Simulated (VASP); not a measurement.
# SbP in VASP: a series of runs, part 2 of 2

VASP 6.6.1. The steps go on from the part before.

## Step 4: Single point, PBE+D3(BJ)

The input, INCAR:

```
SYSTEM = SbP
ALGO     = Normal         ! electronic algorithm
DIPOL    = 0.5 0.5 0.500
EDIFF    = 1E-6           ! SCF threshold, eV
ENCUT    = 400            ! plane-wave cutoff, eV
GGA      = PE             ! functional
GGA_COMPAT= .False.      
IDIPOL   = 3            
ISIF     = 2              ! what is computed and relaxed
ISMEAR   = 0              ! smearing method
IVDW     = 12             ! dispersion correction
LASPH    = .True.         ! aspherical terms in the spheres
LCHARG   = .False.        ! write CHGCAR
LDIPOL   = .True.       
LREAL    = .False.        ! projectors in reciprocal space
LWAVE    = .False.        ! write WAVECAR
NBANDS   = 12             ! bands
NELM     = 120            ! most SCF steps
NELMDL   = -8           
PREC     = Accurate       ! precision mode
SIGMA    = 0.02           ! smearing width, eV
```

The input, KPOINTS:

```
k-points
0
Gamma
  9 9 1
  0 0 0
```

The input, POSCAR:

```
SbP
1.0
    3.4190000000      0.0000000000      0.0000000000
   -1.7095000000      2.9609408556      0.0000000000
    0.0000000000      0.0000000000     28.0000000000
P Sb
1 1
Direct
    0.3333333333      0.6666666667      0.5331250000
    0.6666666667      0.3333333333      0.4668750000
```

Potentials or basis: VASP PAW PBE potentials, release 64 (P, Sb).

The run is started by

```console
cat potpaw_PBE.64/P/POTCAR potpaw_PBE.64/Sb/POTCAR > POTCAR
mpirun -np 1 vasp_std > vasp.out
```

OUTCAR:

```text
SYSTEM = SbP
   EDIFF = 1E-6
   ENCUT = 400
   GGA = PE
   ISIF = 2
   ISMEAR = 0
   IVDW = 12
   LASPH = .True.
   LREAL = .False.
   NELM = 120
   NELMDL = -8
   PREC = Accurate
 IVDW          = 12

 ion  position               nearest neighbor table
   1  0.333  0.667  0.533-   2 2.71   2 2.71   2 2.71
   2  0.667  0.333  0.467-   1 2.71   1 2.71   1 2.71

  LATTYP: Found a hexagonal cell.
 ALAT       =     3.4190000000
 C/A-ratio  =     8.1895291021

  Lattice vectors:

 A1 = (   3.4190000000,   0.0000000000,   0.0000000000)
 A2 = (  -1.7095000000,   2.9609408556,   0.0000000000)
 A3 = (   0.0000000000,   0.0000000000,  28.0000000000)

Analysis of symmetry for initial positions (statically):
=====================================================================
 Subroutine PRICEL returns:
 Original cell was already a primitive cell.

 Routine SETGRP: Setting up the symmetry group for a
 hexagonal supercell.

 Subroutine GETGRP returns: Found  6 space group operations
 (whereof  6 operations were pure point group operations)
 out of a pool of 24 trial point group operations.

[... 171 lines left out ...]
      9       1.9429      0.00000
     10       1.9429      0.00000
     11       2.1763      0.00000
     12       2.6067      0.00000
[... 151 lines left out ...]
 k-point    12 :       0.3333    0.3333    0.0000
  band No.  band energies     occupation
      1     -11.6645      2.00000
      2     -10.7349      2.00000
      3      -6.8068      2.00000
      4      -5.5598      2.00000
      5      -4.9950      2.00000
      6      -2.6645      2.00000
      7      -0.5033      0.00000
      8       0.6458      0.00000
      9       3.8915      0.00000
     10       5.5512      0.00000
     11       6.1799      0.00000
     12       6.3530      0.00000

------------------------ aborting loop because EDIFF is reached ----------------------------------------

 vacuum level on the upper side and lower side of the slab       (xc-potential included)         0.457        -0.472

 Edisp (eV)   -0.50543

 E8    (eV) :    -0.2306

  FORCE on cell =-STRESS in cart. coord.  units (eV):
  Direction    XX          YY          ZZ          XY          YZ          ZX
  --------------------------------------------------------------------------------------
  -------------------------------------------------------------------------------------
  Total       1.05438     1.05438    -4.54699    -0.00000     0.00000     0.00000
  in kB       5.95967     5.95967   -25.70088    -0.00000     0.00000     0.00000
  external pressure =       -4.59 kB  Pullay stress =        0.00 kB

 VOLUME and BASIS-vectors are now :
 -----------------------------------------------------------------------------
  energy-cutoff  :      400.00
  volume of cell :      283.46
      direct lattice vectors                 reciprocal lattice vectors
     3.419000000  0.000000000  0.000000000     0.292483182  0.168865244  0.000000000
    -1.709500000  2.960940856  0.000000000     0.000000000  0.337730488  0.000000000
     0.000000000  0.000000000 28.000000000     0.000000000  0.000000000  0.035714286

 POSITION                                       TOTAL-FORCE (eV/Angst)
 -----------------------------------------------------------------------------------
     -0.00000      1.97396     14.92750        -0.000000      0.000000     -2.449417
      1.70950      0.98698     13.07250         0.000000     -0.000000      2.449417
 -----------------------------------------------------------------------------------
    total drift:                               -0.000000     -0.000000     -0.000477

  FREE ENERGIE OF THE ION-ELECTRON SYSTEM (eV)
  ---------------------------------------------------
  free  energy   TOTEN  =        -8.9356941785 eV

  energy  without entropy=       -8.9336832049  energy(sigma->0) =       -8.93468869

 vacuum level on the upper side and lower side of the slab         2.356         1.406
```

OSZICAR:

```text
N       E                     dE             d eps       ncg     rms          rms(c)
DAV:   1     0.567545430292E+02    0.56755E+02   -0.24509E+03   288   0.433E+02
DAV:   2    -0.383853481612E+01   -0.60593E+02   -0.54426E+02   476   0.854E+01
DAV:   3    -0.859545809177E+01   -0.47569E+01   -0.47306E+01   376   0.320E+01
[... 19 lines left out ...]
DAV:  23    -0.843025221595E+01   -0.78604E-05   -0.20232E-07   364   0.140E-03    0.515E-04
DAV:  24    -0.843026278284E+01   -0.10567E-04   -0.51044E-07   324   0.189E-03    0.237E-04
DAV:  25    -0.843026400585E+01   -0.12230E-05   -0.17526E-08   368   0.550E-04    0.131E-04
DAV:  26    -0.843026565946E+01   -0.16536E-05   -0.36970E-08   316   0.461E-04    0.882E-05
DAV:  27    -0.843026590430E+01   -0.24485E-06   -0.29136E-09   340   0.155E-04
   1 F= -.89356942E+01 E0= -.89346887E+01  d E =-.201097E-02
```

stdout:

```text
POSCAR found type information on POSCAR P Sb
 POSCAR found :  2 types and       2 ions
 scaLAPACK will be used
 LDA part: xc-table for (Slater+PW92), standard interpolation
 POSCAR, INCAR and KPOINTS ok, starting setup
 FFT: planning ... GRIDC
 FFT: planning ... GRID_SOFT
 FFT: planning ... GRID
 WAVECAR not read
 entering main loop
```

Run time: 1.8 min. Hardware: 1 thread of Intel Xeon (Emerald Rapids), shared host; peak memory 0.32 GiB.

Results:

- Free energy: -8.9357 eV
- Largest force: 2.449 eV/Å
- Band gap on the k mesh: zero (bands 5 and 6 overlap by 1.44 eV)
- Dispersion energy per atom: -0.253 eV

Forces in eV/Å, atoms in the order of the input:
```
P    0.000  0.000 -2.449
Sb   0.000  0.000  2.449
```

Levels at points of the mesh, in eV from the Fermi level:
| k point | band 1 | band 2 | band 3 | band 4 | band 5 | band 6 | band 7 | band 8 | band 9 | band 10 |
| --- | --- | --- | --- | --- | --- | --- | --- | --- | --- | --- |
| (0.00, 0.00, 0.00) | -13.34 | -8.82 | -3.06 | 0.88 | 0.88 | 1.96 | 3.48 | 3.92 | 4.04 | 4.04 |

Caveat: spin-orbit coupling is left out, which moves the levels of the heavy elements.

## Step 5: Single point, PBE+D3(BJ)

This run uses another cell than the first one.

The input, INCAR:

```
  PREC = Accurate
  ENCUT = 400
  EDIFF = 1E-6
  ISMEAR = 0
  SIGMA = 0.02
  LREAL = False
  LASPH = True
  NELM = 120
  ALGO = Normal
  ISIF = 2
  LWAVE = False
  LCHARG = False
  LDIPOL = True
  IDIPOL = 3
  DIPOL = 0.5 0.5 0.500
  GGA = PE
  IVDW = 12
  NBANDS = 12
  GGA_COMPAT = False
  NELMDL = -8
```

The input, KPOINTS:

```
Automatic mesh
0
Gamma
  9 9 1
```

The input, POSCAR:

```
SbP
1.0
    3.7040000000      0.0000000000      0.0000000000
   -1.8520000000      3.2077580956      0.0000000000
    0.0000000000      0.0000000000     28.0000000000
P Sb
1 1
Direct
    0.3333333333      0.6666666667      0.5276071429
    0.6666666667      0.3333333333      0.4723928571
```

Potentials or basis: VASP PAW PBE potentials, release 64 (P, Sb).

The run is started by

```console
cat potpaw_PBE.64/P/POTCAR potpaw_PBE.64/Sb/POTCAR > POTCAR
mpirun -np 1 vasp_std > vasp.out
```

OUTCAR:

```text
PREC = Accurate
   ENCUT = 400
   EDIFF = 1E-6
   ISMEAR = 0
   LREAL = False
   LASPH = True
   NELM = 120
   ISIF = 2
   GGA = PE
   IVDW = 12
   NELMDL = -8
 IVDW          = 12

 ion  position               nearest neighbor table
   1  0.333  0.667  0.528-   2 2.64   2 2.64   2 2.64
   2  0.667  0.333  0.472-   1 2.64   1 2.64   1 2.64

  LATTYP: Found a hexagonal cell.
 ALAT       =     3.7040000000
 C/A-ratio  =     7.5593952484

  Lattice vectors:

 A1 = (   3.7040000000,   0.0000000000,   0.0000000000)
 A2 = (  -1.8520000000,   3.2077580956,   0.0000000000)
 A3 = (   0.0000000000,   0.0000000000,  28.0000000000)

Analysis of symmetry for initial positions (statically):
=====================================================================
 Subroutine PRICEL returns:
 Original cell was already a primitive cell.

 Routine SETGRP: Setting up the symmetry group for a
 hexagonal supercell.

 Subroutine GETGRP returns: Found  6 space group operations
 (whereof  6 operations were pure point group operations)
 out of a pool of 24 trial point group operations.

The static configuration has the point symmetry C_3v.

Analysis of symmetry for dynamics (positions and initial velocities):
[... 171 lines left out ...]
     11       1.7420      0.00000
     12       2.1535      0.00000
[... 151 lines left out ...]
 k-point    12 :       0.3333    0.3333    0.0000
  band No.  band energies     occupation
      1     -12.6877      2.00000
      2     -11.8555      2.00000
      3      -7.5028      2.00000
      4      -5.6610      2.00000
      5      -5.2728      2.00000
      6      -2.1116      0.00000
      7      -0.0541      0.00000
      8       0.8388      0.00000
      9       3.7852      0.00000
     10       4.5950      0.00000
     11       4.9752      0.00000
     12       5.0094      0.00000

------------------------ aborting loop because EDIFF is reached ----------------------------------------

 vacuum level on the upper side and lower side of the slab       (xc-potential included)         0.401        -0.415

 Edisp (eV)   -0.43949

 E8    (eV) :    -0.2017

  FORCE on cell =-STRESS in cart. coord.  units (eV):
  Direction    XX          YY          ZZ          XY          YZ          ZX
  --------------------------------------------------------------------------------------
  -------------------------------------------------------------------------------------
  Total      -0.71311    -0.71311    -1.76597     0.00000     0.00000     0.00000
  in kB      -3.43427    -3.43427    -8.50480     0.00000     0.00000     0.00000
  external pressure =       -5.12 kB  Pullay stress =        0.00 kB

 VOLUME and BASIS-vectors are now :
 -----------------------------------------------------------------------------
  energy-cutoff  :      400.00
  volume of cell :      332.68
      direct lattice vectors                 reciprocal lattice vectors
     3.704000000  0.000000000  0.000000000     0.269978402  0.155872103  0.000000000
    -1.852000000  3.207758096  0.000000000     0.000000000  0.311744206  0.000000000
     0.000000000  0.000000000 28.000000000     0.000000000  0.000000000  0.035714286

 POSITION                                       TOTAL-FORCE (eV/Angst)
 -----------------------------------------------------------------------------------
     -0.00000      2.13851     14.77300         0.000000     -0.000000     -1.140134
      1.85200      1.06925     13.22700        -0.000000      0.000000      1.140134
 -----------------------------------------------------------------------------------
    total drift:                                0.000000     -0.000000     -0.000354

  FREE ENERGIE OF THE ION-ELECTRON SYSTEM (eV)
  ---------------------------------------------------
  free  energy   TOTEN  =        -9.6132993095 eV

  energy  without entropy=       -9.6132993095  energy(sigma->0) =       -9.61329931

 vacuum level on the upper side and lower side of the slab         2.080         1.247
```

Run time: 1.7 min. Hardware: 1 thread of Intel Xeon 8481C, shared host; peak memory 0.32 GiB.

Results:

```yaml
Free_energy: -9.6133 eV
Largest_force: 1.140 eV/Å
Band_gap_on_the_k_mesh: 1.26 eV (least direct gap 2.24 eV)
Dispersion_energy_per_atom: -0.220 eV
```

Forces on the atoms (eV/Å):
```
P    0.000  0.000 -1.140
Sb   0.000  0.000  1.140
```

Caveat: spin-orbit coupling is left out, which moves the levels of the heavy elements.

## Step 6: The runs side by side

| cell | gap on the mesh (eV) | largest force (eV/Å) |
| --- | --- | --- |
| a = 3.419, b = 3.419, c = 28.000 Å, angles 90.0, 90.0, 120.0°, 2 atoms, atomic positions A | 1.73 | 5.24 |
| a = 3.490, b = 3.490, c = 28.000 Å, angles 90.0, 90.0, 120.0°, 2 atoms, atomic positions B | none | 2.54 |
| a = 3.419, b = 3.419, c = 28.000 Å, angles 90.0, 90.0, 120.0°, 2 atoms, atomic positions B | none | 2.45 |
| a = 3.704, b = 3.704, c = 28.000 Å, angles 90.0, 90.0, 120.0°, 2 atoms, atomic positions C | 1.26 | 1.14 |

Alike in all rows: task single point; level PBE+D3(BJ); potentials or basis VASP PAW PBE potentials, release 64 (P, Sb); no spin polarisation; k mesh 9 × 9 × 1; cutoff (eV) 400; smearing gaussian 0.02 eV.

Caveats: spin-orbit coupling is left out, which moves the levels of the heavy elements.

Absolute energies hang on the potentials; compare differences alone.
